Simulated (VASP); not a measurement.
# SmH3 (P1) in VASP: relaxation of cell and atoms with PBE

Aim: the relaxation of cell and atoms of SmH3 with PBE.

Everything below comes from runs of VASP 6.6.1. Logs are shortened: lines on timing, memory, paths and dates and some standing lists are left out, and cuts for length are marked.

**1. The cell of the first run**

The typed cell holds 8 atoms: a = 3.358 Å, b = 3.445 Å, c = 6.924 Å, α = 89.54°, β = 90.10°, γ = 90.80°.

**2. Relaxation of cell and atoms, PBE**

File INCAR:

```
ALGO     = Normal         # electronic algorithm
EDIFF    = 1E-7           # SCF threshold, eV
EDIFFG   = -0.025         # ionic threshold
ENCUT    = 500            # plane-wave cutoff, eV
GGA      = PE             # functional
GGA_COMPAT= False        
IBRION   = 2              # ionic algorithm
ISIF     = 3              # what is computed and relaxed
ISMEAR   = 0              # smearing method
LASPH    = True           # aspherical terms in the spheres
LCHARG   = False          # write CHGCAR
LMAXMIX  = 6              # l up to which the mixer works
LREAL    = False          # projectors in reciprocal space
LWAVE    = False          # write WAVECAR
NELM     = 200            # most SCF steps
NELMIN   = 4            
NSW      = 80             # ionic steps
PREC     = Accurate       # precision mode
SIGMA    = 0.2            # smearing width, eV
```

File KPOINTS:

```
k-points
0
Gamma
  6 6 4
```

File POSCAR:

```
SmH3
1.0
    3.3578465277     -0.0237935772     -0.0029402655
   -0.0237935772      3.4445321517      0.0137492726
   -0.0058805311      0.0274985452      6.9234946542
Sm H
2 6
Direct
    0.0525600966     -0.0469011843      0.0257970684
    0.0592422047      0.0271231094      0.4935316093
    0.4817624767      0.4803242932     -0.0178494867
    0.5290083277      0.4853645420      0.5123235520
    0.4836452059      0.0690155420      0.2484678501
    0.4748181346      0.0004187820      0.7400848319
    0.9278807918      0.5034377608      0.2499865892
    0.9910827620      0.4812171549      0.7476579858
```

Potentials or basis: VASP PAW PBE potentials, release 64 (Sm_3, H), 4f in core.

The run is started by

```bash
cat potpaw_PBE.64/Sm_3/POTCAR potpaw_PBE.64/H/POTCAR > POTCAR
mpirun -np 1 vasp_std > vasp.out
```

OUTCAR:

```text
EDIFF = 1E-7
   EDIFFG = -0.025
   ENCUT = 500
   GGA = PE
   IBRION = 2
   ISIF = 3
   ISMEAR = 0
   LASPH = True
   LREAL = False
   NELM = 200
   NELMIN = 4
   NSW = 80
   PREC = Accurate

 ion  position               nearest neighbor table
   1  0.053  0.953  0.026-   5 2.15   3 2.21   7 2.22   3 2.32   2 3.25   2 3.69
   2  0.059  0.027  0.494-   6 2.21   5 2.22   4 2.22   1 3.25   1 3.69
   3  0.482  0.480  0.982-   1 2.21   1 2.32
   4  0.529  0.485  0.512-   2 2.22
   5  0.484  0.069  0.248-   1 2.15   2 2.22
   6  0.475  0.000  0.740-   2 2.21
   7  0.928  0.503  0.250-   1 2.22
   8  0.991  0.481  0.748-

  LATTYP: Found a triclinic cell.
 ALAT       =     4.8440738745
 B/A-ratio  =     0.6932041503
 C/A-ratio  =     1.4292828598
 COS(alpha) =     0.0017530837
 COS(beta)  =     0.0068819944
 COS(gamma) =     0.7031569746

  Lattice vectors:

 A1 = (  -3.3816401049,   3.4683257289,   0.0166895381)
 A2 = (  -3.3578465277,   0.0237935772,   0.0029402655)
 A3 = (  -0.0058805311,   0.0274985452,   6.9234946542)

Analysis of symmetry for initial positions (statically):
=====================================================================
 Subroutine PRICEL returns:
 Original cell was already a primitive cell.

 Routine SETGRP: Setting up the symmetry group for a
 triclinic supercell.

 Subroutine GETGRP returns: Found  1 space group operations
 (whereof  1 operations were pure point group operations)
 out of a pool of  2 trial point group operations.

The static configuration has the point symmetry C_1 .

Analysis of symmetry for dynamics (positions and initial velocities):
=====================================================================
 Subroutine PRICEL returns:
 Original cell was already a primitive cell.

 Routine SETGRP: Setting up the symmetry group for a
 triclinic supercell.

 Subroutine GETGRP returns: Found  1 space group operations
 (whereof  1 operations were pure point group operations)
 out of a pool of  2 trial point group operations.

The dynamic configuration has the point symmetry C_1 .

 Subroutine INISYM returns: Found  1 space group operations
 (whereof  1 operations are pure point group operations),
 and found     1 'primitive' translations

----------------------------------------------------------------------------------------

                                     Primitive cell

  volume of cell :      80.0734

  direct lattice vectors                    reciprocal lattice vectors
     3.357846528 -0.023793577 -0.002940265     0.297824703  0.002056288  0.000244793
    -0.023793577  3.444532152  0.013749273     0.002056288  0.290333988 -0.001151394
    -0.005880531  0.027498545  6.923494654     0.000122396 -0.000575697  0.144438120

  length of vectors
     3.357932114  3.444641770  6.923551760     0.297831903  0.290343553  0.144439319

  position of ions in fractional coordinates (direct lattice)
     0.052560097  0.953098816  0.025797068
     0.059242205  0.027123109  0.493531609
     0.481762477  0.480324293  0.982150513
     0.529008328  0.485364542  0.512323552
     0.483645206  0.069015542  0.248467850
     0.474818135  0.000418782  0.740084832
     0.927880792  0.503437761  0.249986589
     0.991082762  0.481217155  0.747657986

  ion indices of the primitive-cell ions
   primitive index   ion index
                 1           1
                 2           2
                 3           3
                 4           4
                 5           5
                 6           6
                 7           7
                 8           8

----------------------------------------------------------------------------------------

 KPOINTS: k-points

Automatic generation of k-mesh.
 Grid dimensions read from file:
 generate k-points for:    6    6    4

 Generating k-lattice:

  Cartesian coordinates                     Fractional coordinates (reciprocal lattice)
     0.049637451  0.000342715  0.000040799     0.166666667 -0.000000000  0.000000000
     0.000342715  0.048388998 -0.000191899     0.000000000  0.166666667 -0.000000000
     0.000030599 -0.000143924  0.036109530     0.000000000 -0.000000000  0.250000000

  Length of vectors
     0.049638650  0.048390592  0.036109830

  Shift w.r.t. Gamma in fractional coordinates (k-lattice)
     0.000000000  0.000000000  0.000000000

 Subroutine IBZKPT returns following result:
 ===========================================

 Found     76 irreducible k-points:

 Following reciprocal coordinates:
            Coordinates               Weight
  0.000000  0.000000  0.000000      1.000000
  0.166667  0.000000 -0.000000      2.000000
  0.333333 -0.000000 -0.000000      2.000000
  0.500000 -0.000000 -0.000000      1.000000
  0.000000  0.166667  0.000000      2.000000
  0.166667  0.166667  0.000000      2.000000
[... 16 lines left out ...]
  0.333333 -0.000000  0.250000      2.000000
  0.500000 -0.000000  0.250000      2.000000
 [... further k-points ...]
   k-points           NKPTS =     76   k-points in BZ     NKDIM =     76   number of bands    NBANDS=     19
   number of dos      NEDOS =    301   number of ions     NIONS =      8
   total plane-waves  NPLWV =  33600
   dimension x,y,z NGX =    24 NGY =   28 NGZ =   50
   dimension x,y,z NGXF=    48 NGYF=   56 NGZF=  100
   ions per type =               2   6
   NGX,Y,Z   is equivalent  to a cutoff of  11.88, 13.51, 12.01 a.u.
   NGXF,Y,Z  is equivalent  to a cutoff of  23.76, 27.03, 24.01 a.u.
 SYSTEM =  unknown system
   PREC   = accura    normal or accurate (medium, high low for compatibility)
   ISTART =      0    job   : 0-new  1-cont  2-samecut
   ICHARG =      2    charge: 1-file 2-atom 10-const
   ISPIN  =      1    spin polarized calculation?
   LNONCOLLINEAR =      F non collinear calculations
   LSORBIT =      F    spin-orbit coupling
   LASPH  =      T    aspherical Exc in radial PAW
   ENCUT  =  500.0 eV  36.75 Ry    6.06 a.u.   6.12  6.28 12.62*2*pi/ulx,y,z
   NELM   =    200;   NELMIN=  4; NELMDL= -5     # of ELM steps
   EDIFF  = 0.1E-06   stopping-criterion for ELM
   LREAL  =      F    real-space projection
   EDIFFG = -.3E-01   stopping-criterion for IOM
   NSW    =     80    number of steps for IOM
   IBRION =      2    ionic relax: 0-MD 1-quasi-New 2-CG
   NFREE  =      1    steps in history (QN), initial steepest desc. (CG)
   ISIF   =      3    stress and relaxation
   ISYM   =      2    0-nonsym 1-usesym 2-fastsym
   POTIM  = 0.5000    time-step for ionic-motion
   TEBEG  =    0.0;   TEEND  =   0.0 temperature during run
   PSTRESS=    0.0 pullay stress
   NELECT =      28.0000    total number of electrons
   NUPDOWN=      -1.0000    fix difference up-down
   EMIN   =  10.00;   EMAX   =-10.00  energy-range for DOS
   EFERMI =   0.00;   METHOD = LEGACY
   ISMEAR =     0;   SIGMA  =   0.20  broadening in eV -4-tet -1-fermi 0-gaus
   EFERMI_NEDOS =   21; number of points for ismear=-14 and -15
   IALGO  =     38    algorithm
   IMIX   =      4    mixing-type and parameters
     AMIX     =   0.40;   BMIX     =  1.00
     AMIX_MAG =   1.60;   BMIX_MAG =  1.00
  volume/ion in A,a.u.               =      10.01        67.55
  Fermi-wavevector in a.u.,A,eV,Ry     =   1.153360  2.179534 18.099001  1.330239
  Thomas-Fermi vector in A             =   2.290004
   LORBIT       =      0    0 simple, 1 ext, 2 COOP (PROOUT), +10 PAW based schemes
   GGA     = PE    functional components
   LHFCALC =     F    Hartree Fock is set to
   AEXX    =    0.0000 exact exchange contribution
   IVDW    =     0    specifies the selected vdW correction
   LEPSILON=     F    determine dielectric tensor
   LRPA    =     F    only Hartree local field effects (RPA)
 conjugate gradient relaxation of ions
 non-spin polarized calculation
 Gauss-broadening in eV      SIGMA  =   0.20
  energy-cutoff  :      500.00
  volume of cell :       80.07
 maximum number of plane-waves:      2056
   NGX = 13   NGY = 13   NGZ = 25

--------------------------------------- Ionic step        1  -------------------------------------------

 number of electron      28.0000000 magnetization

 Free energy of the ion-electron system (eV)
  ---------------------------------------------------
  ext. energy  EPLUGINS =         0.00000000
  ---------------------------------------------------
  free energy    TOTEN  =       -31.81468314 eV

  energy without entropy =      -31.81386311  energy(sigma->0) =      -31.81427312

------------------------ aborting loop because EDIFF is reached ----------------------------------------

  FORCE on cell =-STRESS in cart. coord.  units (eV):
  Direction    XX          YY          ZZ          XY          YZ          ZX
  --------------------------------------------------------------------------------------
  -------------------------------------------------------------------------------------
  Total        2.7489526     -0.4159885     -0.3049307      0.5951423     -0.1869332      0.8402222
  in kB       55.0034368     -8.3234609     -6.1013188     11.9081253     -3.7403226     16.8118980
  external PRESSURE =      13.5262190 kB  Pullay stress =       0.0000000 kB
[... 107 lines left out ...]
  FREE ENERGIE OF THE ION-ELECTRON SYSTEM (eV)
  ---------------------------------------------------
  free  energy   TOTEN  =       -32.3254634811 eV

  energy  without entropy=      -32.3231886018  energy(sigma->0) =      -32.32432604

[... ionic steps 4 to 10 ...]

--------------------------------------- Ionic step       11  -------------------------------------------

 number of electron      27.9999999 magnetization

------------------------ aborting loop because EDIFF is reached ----------------------------------------

  FORCE on cell =-STRESS in cart. coord.  units (eV):
  Direction    XX          YY          ZZ          XY          YZ          ZX
  --------------------------------------------------------------------------------------
  -------------------------------------------------------------------------------------
  Total       -0.0476757      0.1157847      0.0659489      0.0506500     -0.0111801      0.1370809
  in kB       -0.9690986      2.3535440      1.3405377      1.0295584     -0.2272567      2.7864301
  external PRESSURE =       0.9083277 kB  Pullay stress =       0.0000000 kB
[... 69 lines left out ...]
  energy  without entropy=      -32.5823272893  energy(sigma->0) =      -32.58515137

--------------------------------------- Ionic step       13  -------------------------------------------

 number of electron      27.9999999 magnetization

 Free energy of the ion-electron system (eV)
  ---------------------------------------------------
  ext. energy  EPLUGINS =         0.00000000
  ---------------------------------------------------
  free energy    TOTEN  =       -32.58895583 eV

  energy without entropy =      -32.58326094  energy(sigma->0) =      -32.58610839

 E-fermi :   2.5563     XC(G=0): -10.2456

 val. band max:        2.5390629680   @ k =   0.5000  -0.0000  -0.0000
 cond. band min:       2.6161903195   @ k =   0.0000   0.5000   0.0000
 fundamental gap:      0.0771273515
 Fermi energy:         2.5563373299

 k-point     1 :       0.0000    0.0000    0.0000
  band No.  band energies     occupation
      1     -38.4199      2.00000
      2     -38.3491      2.00000
      3     -18.3938      2.00000
      4     -17.4430      2.00000
      5     -17.4412      2.00000
      6     -17.4392      2.00000
[... 11 lines left out ...]
     18       8.1448      0.00000
     19       8.1475      0.00000
[... 489 lines left out ...]
      3     -18.3712      2.00000
      4     -18.2484      2.00000
      5     -18.1022      2.00000
      6     -17.4942      2.00000
[... 11 lines left out ...]
     18       5.5656      0.00000
     19       5.9708      0.00000

 [... further k-points ...]

------------------------ aborting loop because EDIFF is reached ----------------------------------------

  FORCE on cell =-STRESS in cart. coord.  units (eV):
  Direction    XX          YY          ZZ          XY          YZ          ZX
  --------------------------------------------------------------------------------------
  -------------------------------------------------------------------------------------
  Total        0.0439958     -0.0114962      0.0241311     -0.0017642     -0.0041724      0.0208981
  in kB        0.8937702     -0.2335443      0.4902199     -0.0358392     -0.0847613      0.4245428
  external PRESSURE =       0.3834819 kB  Pullay stress =       0.0000000 kB
[... 23 lines left out ...]
  FREE ENERGIE OF THE ION-ELECTRON SYSTEM (eV)
  ---------------------------------------------------
  free  energy   TOTEN  =       -32.5889558299 eV

  energy  without entropy=      -32.5832609448  energy(sigma->0) =      -32.58610839

 reached required accuracy - stopping structural energy minimisation
```

It took 6.6 min on 1 thread of AMD EPYC 9R45 (Zen 5), shared host; peak memory 0.23 GiB.

Results:

```yaml
Free_energy: -32.5890 eV
Relaxed_volume: 9.86 Å³/atom
Relaxed_cell: a = 3.402 Å, b = 3.404 Å, c = 6.810 Å, α = 89.99°, β = 90.04°, γ = 90.00°
Space_group_after_relaxing_to_0.1_Å: Pm-3m (No. 221)
Energy_gained_by_relaxing: 96.8 meV/atom
Ionic_steps: 13
Pressure_after_relaxing: 0.0 GPa
Largest_force_after_relaxing: 0.019 eV/Å
Band_gap_on_the_k_mesh: zero (bands 14 and 15 overlap by 0.08 eV)
```

Forces on the atoms (eV/Å):
```
Sm   0.000 -0.019  0.001
Sm  -0.005  0.005 -0.006
H    0.010  0.010  0.008
H   -0.007 -0.009  0.001
H    0.009  0.005 -0.011
H   -0.012  0.007  0.006
H    0.002 -0.005 -0.001
H    0.003  0.006  0.001
```

The path:
| step | energy change (eV) | largest force (eV/Å) | pressure (GPa) | volume (Å³) |
| --- | --- | --- | --- | --- |
| 1 | 0.0000 | 2.7632 | 1.35 | 80.07 |
| 2 | -0.4589 | 0.8891 | -0.98 | 81.04 |
| 3 | -0.5108 | 0.9224 | -1.62 | 81.50 |
| 4 | -0.6172 | 0.5721 | -0.97 | 80.34 |
| 5 | -0.7116 | 0.3013 | 1.64 | 77.49 |
| 6 | -0.7132 | 0.2314 | 1.27 | 77.80 |
| 7 | -0.7495 | 0.1738 | 0.36 | 78.64 |
| 8 | -0.7553 | 0.1616 | -0.12 | 79.13 |
| 9 | -0.7638 | 0.1188 | -0.17 | 79.14 |
| 10 | -0.7692 | 0.1865 | -0.22 | 79.15 |
| 11 | -0.7732 | 0.0852 | 0.09 | 78.82 |
| 12 | -0.7733 | 0.0649 | 0.06 | 78.85 |
| 13 | -0.7743 | 0.0191 | 0.04 | 78.87 |

Final structure:
```yaml
crystal:
  lattice:
    - [3.40191, 0.00002, -0.00169]
    - [-0.00007, 3.40440, 0.00028]
    - [-0.00147, 0.00086, 6.80978]
  atoms:
    - { symbol: Sm, position: [0.99974, 0.00183, 0.00002] }
    - { symbol: Sm, position: [0.00056, 0.99914, 0.50009] }
    - { symbol: H, position: [0.49827, 0.49836, 0.99948] }
    - { symbol: H, position: [0.50146, 0.50165, 0.50002] }
    - { symbol: H, position: [0.49931, 0.99977, 0.25047] }
    - { symbol: H, position: [0.50117, 0.99922, 0.74986] }
    - { symbol: H, position: [0.99960, 0.50054, 0.25001] }
    - { symbol: H, position: [0.99989, 0.49948, 0.75005] }
```

Levels at points of the mesh, in eV from the Fermi level:
| k point | band 11 | band 12 | band 13 | band 14 | band 15 | band 16 | band 17 | band 18 |
| --- | --- | --- | --- | --- | --- | --- | --- | --- |
| (0.00, 0.00, 0.00) | -4.09 | -2.84 | -2.84 | 0.06 | 0.19 | 2.46 | 2.47 | 5.59 |
| (0.50, 0.00, 0.00) | -4.08 | -1.99 | -1.98 | -0.02 | 0.06 | 0.18 | 2.45 | 2.46 |
| (0.00, 0.50, 0.00) | -4.09 | -1.99 | -1.98 | -0.03 | 0.06 | 0.19 | 2.46 | 2.47 |
| (0.50, 0.50, 0.00) | -4.38 | -4.37 | -1.99 | -1.98 | -0.02 | 3.12 | 3.12 | 4.33 |
| (0.00, 0.00, 0.50) | -2.80 | -2.79 | -2.09 | -2.08 | 3.47 | 3.48 | 3.59 | 3.60 |
| (0.50, 0.00, 0.50) | -3.70 | -3.69 | -1.55 | -1.54 | 0.77 | 0.78 | 2.76 | 2.77 |
| (0.00, 0.50, 0.50) | -3.70 | -3.70 | -1.54 | -1.54 | 0.77 | 0.77 | 2.77 | 2.78 |
| (0.50, 0.50, 0.50) | -3.41 | -3.40 | -3.40 | -3.40 | 2.29 | 2.29 | 5.19 | 5.19 |

Caveat: spin-orbit coupling is left out, which moves the levels of the heavy elements; the 4f electrons are frozen in the core, so they carry no moment and show no levels. Spin polarisation is off, so any magnetic state and its effect on volume and gap are missing.

The gap in the log of VASP goes by the Fermi energy; the results here count the filled bands.